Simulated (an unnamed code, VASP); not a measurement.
## Two plane-wave programs on TaN

The input INCAR:

```
SYSTEM = TaN
ALGO = Fast
EDIFF = 1E-7
ENCUT = 520
GGA = PE
ISIF = 2
ISMEAR = 0
LASPH = .TRUE.
LCHARG = .FALSE.
LREAL = .FALSE.
LWAVE = .FALSE.
NBANDS = 24
NELM = 60
PREC = Accurate
SIGMA = 0.15
```

File KPOINTS:

```
k-points
0
G
  15 15 8
  0 0 0
```

Contents of POSCAR:

```
TaN
1.0
    2.9168996769      0.0000000000      0.0000000000
   -1.4584498385      2.5261092205      0.0000000000
    0.0000000000      0.0000000000      5.9142266377
Ta N
2 2
Direct
   -0.0514244632      0.0000000000      0.0000000000
    0.0514244632      0.0000000000      0.5000000000
    0.3333333333      0.6666666667      0.2500000000
    0.6666666667      0.3333333333      0.7500000000
```

Input for the unnamed code:

```yaml
crystal:
  lattice:
    - [2.9168996769, 0.0, 0.0]
    - [-1.4584498385, 2.5261092205, 0.0]
    - [0.0, 0.0, 5.9142266377]
  atoms:
    - { symbol: Ta, position: [-0.0514244632, 0.0, 0.0] }
    - { symbol: Ta, position: [0.0514244632, 0.0, 0.5] }
    - { symbol: "N", position: [0.3333333333, 0.6666666667, 0.25] }
    - { symbol: "N", position: [0.6666666667, 0.3333333333, 0.75] }
basis:
  ecutwfc: 520.0
kpoints:
  mp_grid: { grid: [15, 15, 8] }
hamiltonian:
  xc: pbe
  pseudopotentials: { kind: paw, paw: { folder: soft_1 } }
scf:
  occupations: { method: gaussian, width: 0.15 }
output:
  forces: true
  stress: true
  eigenvalues: true
  write_density: true
  write_potential: true
  elf: true
  volumetric_format: npy
```

Change from the starting cell: mode 4 frozen in at -0.150 Å and mode 5 at +0.000 Å (largest displacements).

Alike in both runs: task single point; functional PBE; k mesh 15 × 15 × 8; occupations gaussian, width 0.15 eV; no spin polarisation.

|  | VASP | unnamed code |
| --- | --- | --- |
| version | VASP 6.6.1 | unnamed code |
| potentials or method | VASP PAW PBE potentials, release 64 (Ta_pv, N) | scalar-relativistic, plane waves, PAW |
| plane-wave cutoff (eV) | 520 | 520 |
| valence electrons in the cell | 32 | 36 |

The unnamed code gave:

| Property | Result |
| --- | --- |
| gap on the k mesh at the Fermi level (eV) | none |
| pressure (GPa) | 3.4 |
| traceless stress, the component that is largest in VASP (GPa) | 1.90 |
| rms of the force components (eV/Å) | 0.778 |

Question: Which values does VASP return?

Answer: gap on the k mesh at the Fermi level (eV): none; pressure (GPa): 4.2; traceless stress, the component that is largest in VASP (GPa): 2.00; rms of the force components (eV/Å): 0.783.

Atom by atom the forces differ by 0.004 eV/Å (rms over components). A gap of «none» marks a metal or a gap that the smearing closes. VASP's potentials hold 32 valence electrons a cell and the unnamed code's 36, so a difference there can come from the potentials and not from the codes.

Neither program's run includes spin-orbit coupling.

Cost of the runs:

|  | unnamed code | VASP |
| --- | --- | --- |
| wall time | 43 s | not given |
| run on | 2 threads | 1 core |
| processor | Arm Neoverse N1 | virtual AMD Turin |
| launch command | `dft run input.yaml --threads 2 --pin off --max-ram 4096MiB --backend cpu --events-out ev --progress --plain --runs-dir out` | `mpirun -np 1 vasp_std > vasp.out` |

Each run was timed once on a shared host, so it is rough. A time includes anything else that the run computed. The unnamed code was a development build.
